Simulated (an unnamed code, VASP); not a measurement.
**Two plane-wave programs on Mg3Te**

File INCAR:

```
SYSTEM = Mg3Te
ALGO = Normal
EDIFF = 1E-6
EDIFFG = -0.04
ENCUT = 600
GGA = PE
IBRION = 2
ISIF = 3
ISMEAR = 0
LASPH = .TRUE.
LCHARG = .FALSE.
LREAL = .FALSE.
LWAVE = .FALSE.
NELM = 100
NSW = 90
PREC = Accurate
SIGMA = 0.1
```

KPOINTS

```
k-points
0
G
  6 6 2
  0 0 0
```

POSCAR

```
Mg3Te
1.0
    4.6157288600      0.0000000000      0.0000000000
   -2.3078644300      3.9973384500      0.0000000000
    0.0000000000      0.0000000000     10.2724522400
Mg Te
6 2
Direct
    0.3333333300      0.6666666700      0.1357106100
    0.3333333300      0.6666666700      0.8642893900
    0.6666666700      0.3333333300      0.8642893900
    0.6666666700      0.3333333300      0.1357106100
    0.0000000000      0.0000000000      0.0000000000
    0.0000000000      0.0000000000      0.5000000000
    0.0000000000      0.0000000000      0.2336746100
    0.0000000000      0.0000000000      0.7663253900
```

Input for the unnamed code:

```yaml
crystal:
  lattice:
    - [4.61572886, 0.0, 0.0]
    - [-2.30786443, 3.99733845, 0.0]
    - [0.0, 0.0, 10.27245224]
  atoms:
    - { symbol: Mg, position: [0.33333333, 0.66666667, 0.13571061] }
    - { symbol: Mg, position: [0.33333333, 0.66666667, 0.86428939] }
    - { symbol: Mg, position: [0.66666667, 0.33333333, 0.86428939] }
    - { symbol: Mg, position: [0.66666667, 0.33333333, 0.13571061] }
    - { symbol: Mg, position: [0.0, 0.0, 0.0] }
    - { symbol: Mg, position: [0.0, 0.0, 0.5] }
    - { symbol: Te, position: [0.0, 0.0, 0.23367461] }
    - { symbol: Te, position: [0.0, 0.0, 0.76632539] }
basis:
  ecutwfc: 420
kpoints:
  mp_grid: { grid: [6, 6, 2] }
hamiltonian:
  xc: pbe
scf:
  occupations: { method: gaussian, width: 0.1 }
  lower_state_search: "off"
output:
  forces: true
  stress: true
  eigenvalues: true
relax:
  adjacent_minimum: "off"
  f_tol: 0.04
  max_steps: 70
  cell: { stress_tol: 0.4 }
```

Alike in both runs: task relaxation of cell and atoms; functional PBE; k mesh 6 × 6 × 2; occupations gaussian, width 0.1 eV; no spin polarisation.

|  | VASP | unnamed code |
| --- | --- | --- |
| version | VASP 6.6.1 | unnamed code |
| potentials or method | VASP PAW PBE potentials, release 64 (Mg, Te), cutoff 600 eV | scalar-relativistic, plane waves, PAW |
| valence electrons in the cell | 24 | 92 |

```csv
,VASP,unnamed code,unnamed code less VASP
"gap on the k mesh at the Fermi level, each at its own relaxed structure (eV)",none,none,-
relaxed volume (Å³/atom),33.07,32.88,-0.191
relaxed cell length with the largest relative difference (Å),4.960,4.948,-0.0123
```

A gap of «none» marks a metal or a gap that the smearing closes. VASP's potentials hold 24 valence electrons a cell and the unnamed code's 92, so a difference there can come from the potentials and not from the codes.

Neither program's run includes spin-orbit coupling. Noted on VASP's run: the volume moved by over 15 %.

Run times:

|  | unnamed code | VASP |
| --- | --- | --- |
| wall time | 224 s | not given |
| run on | 1 thread | 1 core |
| processor | AMD EPYC (Zen 3) | Intel Xeon 6975P-C (Granite Rapids) |
| launch command | `dft run input.yaml --threads 1 --pin off --max-ram 2560MiB --backend cpu --events-out ev --progress --plain --runs-dir out` | `mpirun -np 1 vasp_std > vasp.out` |

Each time is that of a single run on a host shared with other jobs, which can slow it. The unnamed code's time covers its whole relaxation, of 15 steps. The unnamed code was a development build.
